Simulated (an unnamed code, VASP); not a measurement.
## One calculation of Al9H, two programs

File INCAR:

```
ALGO = Normal
DIPOL = 0.5 0.5 0.299
EDIFF = 1E-7
ENCUT = 520
GGA = PE
IDIPOL = 3
ISIF = 2
ISMEAR = 0
LASPH = True
LCHARG = False
LDIPOL = True
LREAL = Auto
LWAVE = False
NBANDS = 44
NELM = 80
PREC = Accurate
SIGMA = 0.1
```

Contents of KPOINTS:

```
k-points
0
Gamma
  5 3 1
```

Contents of POSCAR:

```
Al9H
1.0
    5.7070863109      0.0000000000      0.0000000000
   -1.4267715777      9.7014842373      0.0000000000
    0.0000000000      0.0000000000     22.7903703632
Al H
18 2
Direct
    0.2662216041      0.0648864163      0.1755127247
    0.7662216041      0.0648864163      0.1755127247
    0.3354806058      0.3419224231      0.2192029853
    0.8354806058      0.3419224231      0.2192029853
    0.1493324061      0.5973296244      0.2279410374
    0.6493324061      0.5973296244      0.2279410374
    0.4631842064      0.8527368258      0.2366790895
    0.9631842064      0.8527368258      0.2366790895
    0.0319772084      0.1277109167      0.2808262503
    0.5319772084      0.1277109167      0.2808262503
    0.0997917590      0.4042231279      0.3301071124
    0.5997917590      0.4042231279      0.3301071124
    0.4144000530      0.6596656505      0.3369822082
    0.9144000530      0.6596656505      0.3369822082
    0.2263076920      0.9110819249      0.3449259127
    0.7263076920      0.9110819249      0.3449259127
    0.2962427236      0.1814071990      0.3857054635
    0.7962427236      0.1814071990      0.3857054635
    0.3728398333      0.9110819249      0.4475736989
    0.5797755507      0.9110819249      0.4475736989
```

Input for the unnamed code:

```yaml
crystal:
  lattice:
    - [5.7070863109, 0.0, 0.0]
    - [-1.4267715777, 9.7014842373, 0.0]
    - [0.0, 0.0, 22.7903703632]
  atoms:
    - { symbol: Al, position: [0.2662216041, 0.0648864163, 0.1755127247] }
    - { symbol: Al, position: [0.7662216041, 0.0648864163, 0.1755127247] }
    - { symbol: Al, position: [0.3354806058, 0.3419224231, 0.2192029853] }
    - { symbol: Al, position: [0.8354806058, 0.3419224231, 0.2192029853] }
    - { symbol: Al, position: [0.1493324061, 0.5973296244, 0.2279410374] }
    - { symbol: Al, position: [0.6493324061, 0.5973296244, 0.2279410374] }
    - { symbol: Al, position: [0.4631842064, 0.8527368258, 0.2366790895] }
    - { symbol: Al, position: [0.9631842064, 0.8527368258, 0.2366790895] }
    - { symbol: Al, position: [0.0319772084, 0.1277109167, 0.2808262503] }
    - { symbol: Al, position: [0.5319772084, 0.1277109167, 0.2808262503] }
    - { symbol: Al, position: [0.099791759, 0.4042231279, 0.3301071124] }
    - { symbol: Al, position: [0.599791759, 0.4042231279, 0.3301071124] }
    - { symbol: Al, position: [0.414400053, 0.6596656505, 0.3369822082] }
    - { symbol: Al, position: [0.914400053, 0.6596656505, 0.3369822082] }
    - { symbol: Al, position: [0.226307692, 0.9110819249, 0.3449259127] }
    - { symbol: Al, position: [0.726307692, 0.9110819249, 0.3449259127] }
    - { symbol: Al, position: [0.2962427236, 0.181407199, 0.3857054635] }
    - { symbol: Al, position: [0.7962427236, 0.181407199, 0.3857054635] }
    - { symbol: H, position: [0.3728398333, 0.9110819249, 0.4475736989] }
    - { symbol: H, position: [0.5797755507, 0.9110819249, 0.4475736989] }
basis:
  ecutwfc: 420
kpoints:
  mp_grid: { grid: [5, 3, 1] }
hamiltonian:
  xc: pbe
  pseudopotentials: { kind: paw, paw: { folder: soft_1 } }
scf:
  occupations: { method: gaussian, width: 0.1 }
output:
  forces: true
  eigenvalues: true
efield:
  axis: 3
  dipole_correction: true
  ramp_width: 0.04
```

Alike in both runs: task single point; functional PBE; k mesh 5 × 3 × 1; occupations gaussian, width 0.1 eV; no spin polarisation.

```csv
,VASP,unnamed code
version,VASP 6.6.1,unnamed code
potentials or method,"VASP PAW PBE potentials, release 64 (Al, H)","scalar-relativistic, plane waves, PAW"
plane-wave cutoff (eV),520,420
valence electrons in the cell,56,56
```

```csv
,VASP,unnamed code,unnamed code less VASP
gap on the k mesh at the Fermi level (eV),none,none,-
rms of the force components (eV/Å),0.621,0.620,-0.0002
```

Atom by atom the forces differ by 0.001 eV/Å (rms over components). A gap of «none» marks a metal or a gap that the smearing closes.

Cost of the runs:

- unnamed code: 29 s of wall time on 1 thread of an Intel Xeon 6975P-C (Granite Rapids), started by `dft run input.yaml --threads 1 --pin off --max-ram 3072MiB --backend cpu --events-out ev --progress --plain --runs-dir out`.

Each time is that of a single run on a shared host, so it is rough. A time includes anything else that the run computed. The unnamed code was a development build.
